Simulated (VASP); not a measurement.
# Bi (Pm-3m) in VASP: relaxation of cell and atoms with LDA

Aim: the relaxation of cell and atoms of Bi with LDA.

Program: VASP 6.6.1. These are calculated values, not measurements. Logs are shortened: lines on timing, memory, paths and dates and some standing lists are left out, and cuts for length are marked.

**1. The cell of the first run**

It takes space group Pm-3m (No. 221, cubic). Conventional cell: a = 3.257 Å, b = 3.257 Å, c = 3.257 Å, α = 90.00°, β = 90.00°, γ = 90.00°. Bi (site symmetry m-3m) has 6 Bi at 3.26 Å within 4.3 Å.

This isn't the form of Bi at room conditions, which is rhombohedral.

**2. Relaxation of cell and atoms, LDA**

The input, INCAR:

```
SYSTEM = Bi
PREC     = Accurate       ! precision mode
ENCUT    = 500            ! plane-wave cutoff, eV
EDIFF    = 1E-7           ! SCF threshold, eV
ISMEAR   = -1             ! smearing method
SIGMA    = 0.05           ! smearing width, eV
LREAL    = .FALSE.        ! projectors in reciprocal space
LASPH    = .TRUE.         ! aspherical terms in the spheres
NELM     = 120            ! most SCF steps
ALGO     = Normal         ! electronic algorithm
ISIF     = 3              ! what is computed and relaxed
LWAVE    = .FALSE.        ! write WAVECAR
LCHARG   = .FALSE.        ! write CHGCAR
IBRION   = 2              ! ionic algorithm
NSW      = 60             ! ionic steps
EDIFFG   = -0.005         ! ionic threshold
GGA_COMPAT= .FALSE.      
NELMIN   = 4
```

The input, KPOINTS:

```
Automatic mesh
0
G
  12 12 12
  0 0 0
```

The input, POSCAR:

```
Bi
1.0
    3.2573011399      0.0000000000      0.0000000000
    0.0000000000      3.2573011399      0.0000000000
    0.0000000000      0.0000000000      3.2573011399
Bi
1
Direct
    0.0000000000      0.0000000000      0.0000000000
```

Potentials or basis: VASP PAW LDA potentials, release 64 (Bi_d).

The run is started by

```bash
$ cat potpaw_LDA.64/Bi_d/POTCAR > POTCAR
$ mpirun -np 1 vasp_std > vasp.out
```

OUTCAR:

```text
SYSTEM = Bi
   PREC = Accurate
   ENCUT = 500
   EDIFF = 1E-7
   ISMEAR = -1
   LREAL = .FALSE.
   LASPH = .TRUE.
   NELM = 120
   ISIF = 3
   IBRION = 2
   NSW = 60
   EDIFFG = -0.005
   NELMIN = 4

 ion  position               nearest neighbor table
   1  0.000  0.000  0.000-

  LATTYP: Found a simple cubic cell.
 ALAT       =     3.2573011399

  Lattice vectors:

 A1 = (   3.2573011399,   0.0000000000,   0.0000000000)
 A2 = (   0.0000000000,   3.2573011399,   0.0000000000)
 A3 = (   0.0000000000,   0.0000000000,   3.2573011399)

Analysis of symmetry for initial positions (statically):
=====================================================================
 Subroutine PRICEL returns:
 Original cell was already a primitive cell.

 Routine SETGRP: Setting up the symmetry group for a
 simple cubic supercell.

 Subroutine GETGRP returns: Found 48 space group operations
 (whereof 48 operations were pure point group operations)
 out of a pool of 48 trial point group operations.

The static configuration has the point symmetry O_h .

Analysis of symmetry for dynamics (positions and initial velocities):
=====================================================================
 Subroutine PRICEL returns:
 Original cell was already a primitive cell.

 Routine SETGRP: Setting up the symmetry group for a
 simple cubic supercell.

 Subroutine GETGRP returns: Found 48 space group operations
 (whereof 48 operations were pure point group operations)
 out of a pool of 48 trial point group operations.

The dynamic configuration has the point symmetry O_h .

 Subroutine INISYM returns: Found 48 space group operations
 (whereof 48 operations are pure point group operations),
 and found     1 'primitive' translations

----------------------------------------------------------------------------------------

                                     Primitive cell

  volume of cell :      34.5600

  direct lattice vectors                    reciprocal lattice vectors
     3.257301140  0.000000000  0.000000000     0.307002625  0.000000000  0.000000000
     0.000000000  3.257301140  0.000000000     0.000000000  0.307002625  0.000000000
     0.000000000  0.000000000  3.257301140     0.000000000  0.000000000  0.307002625

  length of vectors
     3.257301140  3.257301140  3.257301140     0.307002625  0.307002625  0.307002625

  position of ions in fractional coordinates (direct lattice)
     0.000000000  0.000000000  0.000000000

  ion indices of the primitive-cell ions
   primitive index   ion index
                 1           1

----------------------------------------------------------------------------------------

 KPOINTS: Automatic mesh

Automatic generation of k-mesh.
 Grid dimensions read from file:
 generate k-points for:   12   12   12

 Generating k-lattice:

  Cartesian coordinates                     Fractional coordinates (reciprocal lattice)
     0.025583552  0.000000000  0.000000000     0.083333333  0.000000000  0.000000000
     0.000000000  0.025583552  0.000000000     0.000000000  0.083333333  0.000000000
     0.000000000  0.000000000  0.025583552     0.000000000  0.000000000  0.083333333

  Length of vectors
     0.025583552  0.025583552  0.025583552

  Shift w.r.t. Gamma in fractional coordinates (k-lattice)
     0.000000000  0.000000000  0.000000000

 Subroutine IBZKPT returns following result:
 ===========================================

 Found     84 irreducible k-points:

 Following reciprocal coordinates:
            Coordinates               Weight
  0.000000  0.000000  0.000000      1.000000
  0.083333  0.000000  0.000000      6.000000
  0.166667  0.000000  0.000000      6.000000
  0.250000  0.000000  0.000000      6.000000
  0.333333  0.000000  0.000000      6.000000
  0.416667  0.000000  0.000000      6.000000
[... 16 lines left out ...]
  0.333333  0.333333  0.000000     12.000000
  0.416667  0.333333  0.000000     24.000000
 [... further k-points ...]
   k-points           NKPTS =     84   k-points in BZ     NKDIM =     84   number of bands    NBANDS=     11
   number of dos      NEDOS =    301   number of ions     NIONS =      1
   total plane-waves  NPLWV =  13824
   dimension x,y,z NGX =    24 NGY =   24 NGZ =   24
   dimension x,y,z NGXF=    48 NGYF=   48 NGZF=   48
   ions per type =               1
   NGX,Y,Z   is equivalent  to a cutoff of  12.25, 12.25, 12.25 a.u.
   NGXF,Y,Z  is equivalent  to a cutoff of  24.50, 24.50, 24.50 a.u.
 SYSTEM =  Bi
   PREC   = accura    normal or accurate (medium, high low for compatibility)
   ISTART =      0    job   : 0-new  1-cont  2-samecut
   ICHARG =      2    charge: 1-file 2-atom 10-const
   ISPIN  =      1    spin polarized calculation?
   LNONCOLLINEAR =      F non collinear calculations
   LSORBIT =      F    spin-orbit coupling
   LASPH  =      T    aspherical Exc in radial PAW
   ENCUT  =  500.0 eV  36.75 Ry    6.06 a.u.   5.94  5.94  5.94*2*pi/ulx,y,z
   NELM   =    120;   NELMIN=  4; NELMDL= -5     # of ELM steps
   EDIFF  = 0.1E-06   stopping-criterion for ELM
   LREAL  =      F    real-space projection
   EDIFFG = -.5E-02   stopping-criterion for IOM
   NSW    =     60    number of steps for IOM
   IBRION =      2    ionic relax: 0-MD 1-quasi-New 2-CG
   NFREE  =      1    steps in history (QN), initial steepest desc. (CG)
   ISIF   =      3    stress and relaxation
   ISYM   =      2    0-nonsym 1-usesym 2-fastsym
   POTIM  = 0.5000    time-step for ionic-motion
   TEBEG  =    0.0;   TEEND  =   0.0 temperature during run
   PSTRESS=    0.0 pullay stress
   NELECT =      15.0000    total number of electrons
   NUPDOWN=      -1.0000    fix difference up-down
   EMIN   =  10.00;   EMAX   =-10.00  energy-range for DOS
   EFERMI =   0.00;   METHOD = LEGACY
   ISMEAR =    -1;   SIGMA  =   0.05  broadening in eV -4-tet -1-fermi 0-gaus
   EFERMI_NEDOS =   21; number of points for ismear=-14 and -15
   IALGO  =     38    algorithm
   IMIX   =      4    mixing-type and parameters
     AMIX     =   0.40;   BMIX     =  1.00
     AMIX_MAG =   1.60;   BMIX_MAG =  1.00
  volume/ion in A,a.u.               =      34.56       233.22
  Fermi-wavevector in a.u.,A,eV,Ry     =   1.239502  2.342320 20.903528  1.536366
  Thomas-Fermi vector in A             =   2.373983
   LORBIT       =      0    0 simple, 1 ext, 2 COOP (PROOUT), +10 PAW based schemes
   GGA     = CA    functional components
   LHFCALC =     F    Hartree Fock is set to
   AEXX    =    0.0000 exact exchange contribution
   IVDW    =     0    specifies the selected vdW correction
   LEPSILON=     F    determine dielectric tensor
   LRPA    =     F    only Hartree local field effects (RPA)
 conjugate gradient relaxation of ions
 non-spin polarized calculation
  energy-cutoff  :      500.00
  volume of cell :       34.56
 maximum number of plane-waves:       912
 NGX is ok and might be reduce to    24

--------------------------------------- Ionic step        1  -------------------------------------------

 number of electron      14.9999995 magnetization

 Free energy of the ion-electron system (eV)
  ---------------------------------------------------
  ext. energy  EPLUGINS =         0.00000000
  ---------------------------------------------------
  free energy    TOTEN  =        -4.51649096 eV

  energy without entropy =       -4.51106883  energy(sigma->0) =       -4.51377989

 E-fermi :   6.3059     XC(G=0):  -9.9115

 val. band max:        6.3049361083   @ k =   0.4167   0.2500   0.0833
 cond. band min:       6.3383621148   @ k =   0.1667   0.0000   0.0000
 fundamental gap:      0.0334260065
 Fermi energy:         6.3059443575

 k-point     1 :       0.0000    0.0000    0.0000
  band No.  band energies     occupation
      1     -16.6174      2.00000
      2     -16.6174      2.00000
      3     -16.2957      2.00000
      4     -16.2957      2.00000
      5     -16.2957      2.00000
      6      -6.8169      2.00000
      7       9.3673      0.00000
      8       9.3673      0.00000
      9       9.3673      0.00000
     10      12.5832      0.00000
     11      14.1383      0.00000

 k-point     2 :       0.0833    0.0000    0.0000
  band No.  band energies     occupation
      1     -16.6165      2.00000
      2     -16.5995      2.00000
      3     -16.3012      2.00000
      4     -16.3012      2.00000
      5     -16.2952      2.00000
      6      -6.7315      2.00000
      7       8.2459      0.00000
      8       9.4628      0.00000
      9       9.4628      0.00000
     10      12.9973      0.00000
     11      14.2058      0.00000
[... 365 lines left out ...]
 POSITION                                       TOTAL-FORCE (eV/Angst)
 -----------------------------------------------------------------------------------
      0.00000      0.00000      0.00000        -0.000000      0.000000      0.000000
 -----------------------------------------------------------------------------------
    total drift:                                0.000000     -0.000000      0.000000

  FREE ENERGIE OF THE ION-ELECTRON SYSTEM (eV)
  ---------------------------------------------------
  free  energy   TOTEN  =        -4.5266640481 eV

  energy  without entropy=       -4.5213166770  energy(sigma->0) =       -4.52399036

--------------------------------------- Ionic step        3  -------------------------------------------

 number of electron      15.0000014 magnetization

 Free energy of the ion-electron system (eV)
  ---------------------------------------------------
  ext. energy  EPLUGINS =         0.00000000
  ---------------------------------------------------
  free energy    TOTEN  =        -4.53273885 eV

  energy without entropy =       -4.52742781  energy(sigma->0) =       -4.53008333

 E-fermi :   6.9744     XC(G=0): -10.1607

 val. band max:        6.9721280317   @ k =   0.4167   0.2500   0.0833
 cond. band min:       7.0669833048   @ k =   0.1667   0.0833   0.0000
 fundamental gap:      0.0948552732
 Fermi energy:         6.9743886228

 k-point     1 :       0.0000    0.0000    0.0000
  band No.  band energies     occupation
      1     -16.0594      2.00000
      2     -16.0594      2.00000
      3     -15.6757      2.00000
      4     -15.6757      2.00000
      5     -15.6757      2.00000
      6      -6.5340      2.00000
      7      10.1504      0.00000
      8      10.1504      0.00000
      9      10.1504      0.00000
     10      13.5267      0.00000
     11      14.9482      0.00000

 k-point     2 :       0.0833    0.0000    0.0000
  band No.  band energies     occupation
      1     -16.0583      2.00000
      2     -16.0384      2.00000
      3     -15.6823      2.00000
      4     -15.6823      2.00000
      5     -15.6751      2.00000
      6      -6.4424      2.00000
      7       8.9718      0.00000
      8      10.2537      0.00000
      9      10.2537      0.00000
     10      13.9324      0.00000
     11      15.0149      0.00000
[... 330 lines left out ...]
 POSITION                                       TOTAL-FORCE (eV/Angst)
 -----------------------------------------------------------------------------------
      0.00000      0.00000      0.00000        -0.000000      0.000000      0.000000
 -----------------------------------------------------------------------------------
    total drift:                                0.000000     -0.000000      0.000000

  FREE ENERGIE OF THE ION-ELECTRON SYSTEM (eV)
  ---------------------------------------------------
  free  energy   TOTEN  =        -4.5327388546 eV

  energy  without entropy=       -4.5274278055  energy(sigma->0) =       -4.53008333

 reached required accuracy - stopping structural energy minimisation
```

Wall time 19 s (1 thread of Intel Xeon 8481C, shared host); peak memory 0.15 GiB.

What came out:

```yaml
Free_energy: -4.5327 eV
Relaxed_volume: 32.74 Å³/atom
Relaxed_cell: a = 3.199 Å, b = 3.199 Å, c = 3.199 Å, α = 90.00°, β = 90.00°, γ = 90.00°
Space_group_after_relaxing_to_0.1_Å: Pm-3m (No. 221)
Energy_gained_by_relaxing: 16.2 meV/atom
Ionic_steps: 3
Pressure_after_relaxing: 0.0 GPa
Band_gap_on_the_k_mesh: zero (an odd number of electrons rules out a gap without spin polarisation)
```

The path:
```tsv
step	energy change (eV)	largest force (eV/Å)	pressure (GPa)	volume (Å³)
1	0.0000	0.0000	-2.71	34.56
2	-0.0102	0.0000	1.96	31.72
3	-0.0162	0.0000	0.01	32.74
```

Final structure:
```
Bi
1.0
     3.19917    0.00000    0.00000
     0.00000    3.19917    0.00000
     0.00000    0.00000    3.19917
Bi
1
Direct
  0.00000 0.00000 0.00000
```

Caveat: spin-orbit coupling is left out, which moves the levels of the heavy elements.

The gap in the log of VASP goes by the Fermi energy; the results here count the filled bands.